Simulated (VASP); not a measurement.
# Ga16HN16 (a cell with a defect) in VASP: single point with PBE

Aim: the single point of Ga16HN16 (a cell with a defect) with PBE.

All numbers are computed with VASP 6.6.1; they aren't measurements. Logs are shortened: lines on timing, memory, paths and dates and some standing lists are left out, and cuts for length are marked.

## (1) The cell of the first run

The cell holds a defect, 33 atoms: a = 6.437 Å, b = 6.437 Å, c = 10.487 Å, α = 90.00°, β = 90.00°, γ = 120.00°.

## (2) Single point, PBE

The input, INCAR:

```
SYSTEM = Ga16HN16
ALGO = Normal ; EDIFF = 1E-6
ENCUT = 520 ; GGA = PE
GGA_COMPAT = .False. ; ISIF = 2
ISMEAR = -1 ; LASPH = .True.
LCHARG = .False. ; LREAL = Auto
LWAVE = .False. ; NBANDS = 166
NELECT = 288.0 ; NELM = 120
PREC = Accurate ; SIGMA = 0.01
```

The input, KPOINTS:

```
k-points
0
Gamma
  1 1 1
  0 0 0
```

The input, POSCAR:

```
Ga16HN16
1.0
    6.4372426900      0.0000000000      0.0000000000
   -3.2186213500      5.5748157000      0.0000000000
    0.0000000000      0.0000000000     10.4870679900
Ga N H
16 16 1
Direct
    0.3243496983      0.1644364674      0.2484644900
    0.1553162145      0.3285441347      0.4971886332
    0.3142547650      0.1579291671      0.7432552175
    0.1501595972      0.3474990214      0.9991525763
    0.3333361166      0.6657258643      0.2521786835
    0.1559559024      0.8284422748      0.4971068181
    0.3234052349      0.6627076479      0.7428035183
    0.1250544674      0.7598218897      1.0065002926
    0.8267527192      0.1646061591      0.2496849455
    0.6533608850      0.3260857574      0.4969995431
    0.8196119824      0.1613753796      0.7465035992
    0.6528469223      0.3258584853      1.0017313714
    0.8231942918      0.6613798910      0.2508725034
    0.6594265571      0.8301149758      0.4988472474
    0.8199770650      0.6574744704      0.7448568091
    0.6622674893      0.8327477086      0.9983849642
    0.3197710895      0.1603500543      0.4331882853
    0.1605522289      0.3358421338      0.1848612979
    0.3241089467      0.1909354600      0.9398280825
    0.1532085111      0.3283382086      0.6841199091
    0.3261953374      0.6640922677      0.4371944574
    0.1581434029      0.8249903221      0.1841494688
    0.3307753881      0.6706062050      0.9299472464
    0.1534062092      0.8269105650      0.6845049548
    0.8229291766      0.1623797178      0.4353826069
    0.6560422862      0.3278072493      0.1864745229
    0.8204841180      0.1638118727      0.9340029081
    0.6470363858      0.3230377643      0.6850139626
    0.8229216021      0.6600618205      0.4358971454
    0.6672825669      0.8337339295      0.1834427890
    0.8210209610      0.6543271018      0.9326360818
    0.6575971919      0.8282132089      0.6859719997
    0.2139975102      0.0741382356      0.0087466773
```

Potentials or basis: VASP PAW PBE potentials, release 64 (Ga_d, N, H).

The run is started by

```bash
$ cat potpaw_PBE.64/Ga_d/POTCAR potpaw_PBE.64/N/POTCAR potpaw_PBE.64/H/POTCAR > POTCAR
$ mpirun -np 1 vasp_gam > vasp.out
```

OUTCAR:

```text
SYSTEM = Ga16HN16
   EDIFF = 1E-6
   ENCUT = 520
   GGA = PE
   ISIF = 2
   ISMEAR = -1
   LASPH = .True.
   LREAL = Auto
   NELECT = 288.0
   NELM = 120
   PREC = Accurate

 ion  position               nearest neighbor table
   1  0.324  0.164  0.248-  17 1.94  26 1.96  18 1.98  22 2.01
   2  0.155  0.329  0.497-  20 1.96  25 1.96  17 1.97  21 1.97
   3  0.314  0.158  0.743-  24 1.95  20 1.95  28 1.95  19 2.07
   4  0.150  0.347  0.999-  19 1.95  23 1.95  18 1.95  27 1.96   8 2.74
   5  0.333  0.666  0.252-  21 1.94  18 1.97  30 2.00  22 2.00
   6  0.156  0.828  0.497-  29 1.96  24 1.97  17 1.97  21 1.97
   7  0.323  0.663  0.743-  32 1.96  24 1.96  20 1.96  23 1.96
   8  0.125  0.760  0.007-  33 1.81  23 1.87  31 1.89  22 1.90   4 2.74
   9  0.827  0.165  0.250-  25 1.95  30 1.97  26 1.98  18 1.98
  10  0.653  0.326  0.497-  25 1.97  29 1.97  28 1.97  17 1.98
  11  0.820  0.161  0.747-  32 1.96  27 1.97  20 1.97  28 1.97
  12  0.653  0.326  0.002-  26 1.94  19 1.95  31 1.97  27 1.97
  13  0.823  0.661  0.251-  29 1.94  30 1.96  26 1.98  22 1.99
  14  0.659  0.830  0.499-  32 1.96  21 1.97  25 1.97  29 1.97
[... 16 lines left out ...]
  31  0.821  0.654  0.933-   8 1.89  15 1.97  12 1.97  16 2.00
  32  0.658  0.828  0.686-   7 1.96  15 1.96  14 1.96  11 1.96
  33  0.214  0.074  0.009-  19 1.03   8 1.81

  LATTYP: Found a hexagonal cell.
 ALAT       =     6.4372426900
 C/A-ratio  =     1.6291242221

  Lattice vectors:

 A1 = (   6.4372426900,   0.0000000000,   0.0000000000)
 A2 = (  -3.2186213500,   5.5748157000,   0.0000000000)
 A3 = (   0.0000000000,   0.0000000000,  10.4870679900)

Analysis of symmetry for initial positions (statically):
=====================================================================
 Subroutine PRICEL returns:
 Original cell was already a primitive cell.

 Routine SETGRP: Setting up the symmetry group for a
 hexagonal supercell.

 Subroutine GETGRP returns: Found  1 space group operations
 (whereof  1 operations were pure point group operations)
 out of a pool of 24 trial point group operations.

The static configuration has the point symmetry C_1 .

Analysis of symmetry for dynamics (positions and initial velocities):
=====================================================================
 Subroutine PRICEL returns:
 Original cell was already a primitive cell.

 Routine SETGRP: Setting up the symmetry group for a
 hexagonal supercell.

 Subroutine GETGRP returns: Found  1 space group operations
 (whereof  1 operations were pure point group operations)
 out of a pool of 24 trial point group operations.

The dynamic configuration has the point symmetry C_1 .

 Subroutine INISYM returns: Found  1 space group operations
 (whereof  1 operations are pure point group operations),
 and found     1 'primitive' translations

----------------------------------------------------------------------------------------

                                     Primitive cell

  volume of cell :     376.3436

  direct lattice vectors                    reciprocal lattice vectors
     6.437242690  0.000000000  0.000000000     0.155346015  0.089689064  0.000000000
    -3.218621350  5.574815700  0.000000000     0.000000000  0.179378127  0.000000000
     0.000000000  0.000000000 10.487067990     0.000000000  0.000000000  0.095355537

  length of vectors
     6.437242690  6.437242693 10.487067990     0.179378127  0.179378127  0.095355537

  position of ions in fractional coordinates (direct lattice)
     0.324349698  0.164436467  0.248464490
     0.155316214  0.328544135  0.497188633
     0.314254765  0.157929167  0.743255217
     0.150159597  0.347499021  0.999152576
     0.333336117  0.665725864  0.252178683
     0.155955902  0.828442275  0.497106818
[... 25 lines left out ...]
     0.657597192  0.828213209  0.685972000
     0.213997510  0.074138236  0.008746677

  ion indices of the primitive-cell ions
   primitive index   ion index
                 1           1
                 2           2
                 3           3
                 4           4
                 5           5
                 6           6
[... 25 lines left out ...]
                32          32
                33          33

----------------------------------------------------------------------------------------

 KPOINTS: k-points

Automatic generation of k-mesh.
 Grid dimensions read from file:
 generate k-points for:    1    1    1

 Generating k-lattice:

  Cartesian coordinates                     Fractional coordinates (reciprocal lattice)
     0.155346015  0.089689064  0.000000000     1.000000000 -0.000000000  0.000000000
     0.000000000  0.179378127  0.000000000     0.000000000  1.000000000  0.000000000
     0.000000000  0.000000000  0.095355537     0.000000000  0.000000000  1.000000000

  Length of vectors
     0.179378127  0.179378127  0.095355537

  Shift w.r.t. Gamma in fractional coordinates (k-lattice)
     0.000000000  0.000000000  0.000000000

 Subroutine IBZKPT returns following result:
 ===========================================

 Found      1 irreducible k-points:

 Following reciprocal coordinates:
            Coordinates               Weight
  0.000000  0.000000  0.000000      1.000000
   k-points           NKPTS =      1   k-points in BZ     NKDIM =      1   number of bands    NBANDS=    166
   number of dos      NEDOS =    301   number of ions     NIONS =     33
   total plane-waves  NPLWV = 184320
   dimension x,y,z NGX =    48 NGY =   48 NGZ =   80
   dimension x,y,z NGXF=    96 NGYF=   96 NGZF=  160
   ions per type =              16  16   1
   NGX,Y,Z   is equivalent  to a cutoff of  12.40, 12.40, 12.68 a.u.
   NGXF,Y,Z  is equivalent  to a cutoff of  24.79, 24.79, 25.36 a.u.
 SYSTEM =  Ga16HN16
   PREC   = accura    normal or accurate (medium, high low for compatibility)
   ISTART =      0    job   : 0-new  1-cont  2-samecut
   ICHARG =      2    charge: 1-file 2-atom 10-const
   ISPIN  =      1    spin polarized calculation?
   LNONCOLLINEAR =      F non collinear calculations
   LSORBIT =      F    spin-orbit coupling
   LASPH  =      T    aspherical Exc in radial PAW
   ENCUT  =  520.0 eV  38.22 Ry    6.18 a.u.  11.97 11.97 19.50*2*pi/ulx,y,z
   NELM   =    120;   NELMIN=  2; NELMDL= -5     # of ELM steps
   EDIFF  = 0.1E-05   stopping-criterion for ELM
   LREAL  =      T    real-space projection
   EDIFFG = 0.1E-04   stopping-criterion for IOM
   NSW    =      0    number of steps for IOM
   IBRION =     -1    ionic relax: 0-MD 1-quasi-New 2-CG
   NFREE  =      0    steps in history (QN), initial steepest desc. (CG)
   ISIF   =      2    stress and relaxation
   ISYM   =      2    0-nonsym 1-usesym 2-fastsym
   POTIM  = 0.5000    time-step for ionic-motion
   TEBEG  =    0.0;   TEEND  =   0.0 temperature during run
   PSTRESS=    0.0 pullay stress
   NELECT =     288.0000    total number of electrons
   NUPDOWN=      -1.0000    fix difference up-down
   EMIN   =  10.00;   EMAX   =-10.00  energy-range for DOS
   EFERMI =   0.00;   METHOD = LEGACY
   ISMEAR =    -1;   SIGMA  =   0.01  broadening in eV -4-tet -1-fermi 0-gaus
   EFERMI_NEDOS =   21; number of points for ismear=-14 and -15
   IALGO  =     38    algorithm
   IMIX   =      4    mixing-type and parameters
     AMIX     =   0.40;   BMIX     =  1.00
     AMIX_MAG =   1.60;   BMIX_MAG =  1.00
  volume/ion in A,a.u.               =      11.40        76.96
  Fermi-wavevector in a.u.,A,eV,Ry     =   1.497422  2.829717 30.507965  2.242272
  Thomas-Fermi vector in A             =   2.609312
   LORBIT       =      0    0 simple, 1 ext, 2 COOP (PROOUT), +10 PAW based schemes
   GGA     = PE    functional components
   LHFCALC =     F    Hartree Fock is set to
   AEXX    =    0.0000 exact exchange contribution
   IVDW    =     0    specifies the selected vdW correction
   LEPSILON=     F    determine dielectric tensor
   LRPA    =     F    only Hartree local field effects (RPA)
 non-spin polarized calculation
  energy-cutoff  :      520.00
  volume of cell :      376.34
 maximum number of plane-waves:      5057
 NGX is ok and might be reduce to    48
   NGX = 23   NGY = 23   NGZ = 39

 number of electron     288.0000011 magnetization

 Free energy of the ion-electron system (eV)
  ---------------------------------------------------
  ext. energy  EPLUGINS =         0.00000000
  ---------------------------------------------------
  free energy    TOTEN  =      -189.89535148 eV

  energy without entropy =     -189.89535148  energy(sigma->0) =     -189.89535148

 E-fermi :   5.6664     XC(G=0): -11.4314

 val. band max:        5.3857296503   @ k =   0.0000   0.0000   0.0000
 cond. band min:       6.8427818109   @ k =   0.0000   0.0000   0.0000
 fundamental gap:      1.4570521606
 Fermi energy:         5.6664212660

 k-point     1 :       0.0000    0.0000    0.0000
  band No.  band energies     occupation
      1     -11.4510      2.00000
      2     -10.5181      2.00000
      3     -10.2089      2.00000
      4     -10.1004      2.00000
      5     -10.0227      2.00000
      6      -9.8463      2.00000
[... 148 lines left out ...]
    155       9.9541      0.00000
    156      10.1261      0.00000
 [bands above 156 left out]

------------------------ aborting loop because EDIFF is reached ----------------------------------------

  FORCE on cell =-STRESS in cart. coord.  units (eV):
  Direction    XX          YY          ZZ          XY          YZ          ZX
  --------------------------------------------------------------------------------------
  -------------------------------------------------------------------------------------
  Total        5.7273604     11.1777441    -17.9345306     -2.6904467      0.1581121      0.7155380
  in kB       24.3826335     47.5861165    -76.3512437    -11.4538238      0.6731179      3.0462029
  external PRESSURE =      -1.4608312 kB  Pullay stress =       0.0000000 kB

 VOLUME and BASIS-vectors are now :
 -----------------------------------------------------------------------------
  energy-cutoff  :      520.00
  volume of cell :      376.34
      direct lattice vectors                 reciprocal lattice vectors
     6.437242690  0.000000000  0.000000000     0.155346015  0.089689064  0.000000000
    -3.218621350  5.574815700  0.000000000     0.000000000  0.179378127  0.000000000
     0.000000000  0.000000000 10.487067990     0.000000000  0.000000000  0.095355537

 POSITION                                       TOTAL-FORCE (eV/Angst)
 -----------------------------------------------------------------------------------
      1.55866      0.91670      2.60566        -0.007333      0.024030      0.043155
     -0.05765      1.83157      5.21405        -0.006589      0.010228      0.002889
      1.51462      0.88043      7.79457         0.007863      0.014628      0.086950
     -0.15185      1.93724     10.47818        -0.001981      0.006533      0.010472
      0.00305      3.71130      2.64461         0.050535      0.012382     -0.063327
     -1.66252      4.61841      5.21319         0.001462     -0.003768      0.015419
[... 25 lines left out ...]
      1.56741      4.61714      7.19384        -0.004502     -0.004302      0.001978
      1.13893      0.41331      0.09173         0.291070      0.091084     -0.207094
 -----------------------------------------------------------------------------------
    total drift:                                0.011464     -0.005109     -0.007178

  FREE ENERGIE OF THE ION-ELECTRON SYSTEM (eV)
  ---------------------------------------------------
  free  energy   TOTEN  =      -189.8953514829 eV

  energy  without entropy=     -189.8953514829  energy(sigma->0) =     -189.89535148
```

Run time: 2.6 min. Hardware: 1 thread of Intel Xeon Platinum 8375C at 2.90GHz (Ice Lake), shared host; peak memory 0.42 GiB.

What came out:

* Free energy: -189.8954 eV
* Largest force: 0.369 eV/Å

Forces on the atoms (eV/Å):
```
Ga  -0.007  0.024  0.043
Ga  -0.007  0.010  0.003
Ga   0.008  0.015  0.087
Ga  -0.002  0.007  0.010
Ga   0.051  0.012 -0.063
Ga   0.001 -0.004  0.015
Ga  -0.016 -0.004  0.005
Ga   0.001 -0.070 -0.007
Ga  -0.018 -0.010  0.025
Ga   0.006  0.000  0.038
Ga  -0.005 -0.007  0.016
Ga   0.045  0.018 -0.003
Ga  -0.046 -0.031  0.031
Ga  -0.016 -0.008  0.000
Ga  -0.011 -0.003  0.010
Ga  -0.013  0.001  0.059
N   -0.006 -0.012  0.020
N   -0.014 -0.057 -0.048
N    0.095  0.094 -0.294
N   -0.006  0.005  0.010
N   -0.007  0.008 -0.050
N   -0.050  0.025 -0.025
N   -0.014  0.004  0.021
N   -0.002 -0.004  0.016
N   -0.008 -0.004  0.017
N   -0.023 -0.011 -0.020
N    0.030 -0.005  0.028
N   -0.001  0.007  0.045
N    0.000  0.009  0.022
N   -0.262 -0.141  0.158
N    0.010  0.044  0.033
N   -0.005 -0.004  0.002
H    0.291  0.091 -0.207
```

Caveat: the k points lie up to 1.13 Å⁻¹ apart, too coarse for converged energies, forces and pressures; the cell carries a net charge on a neutralising background, which shifts energy and pressure; the cell is charged against a uniform background, so pressure and absolute levels hang on convention.
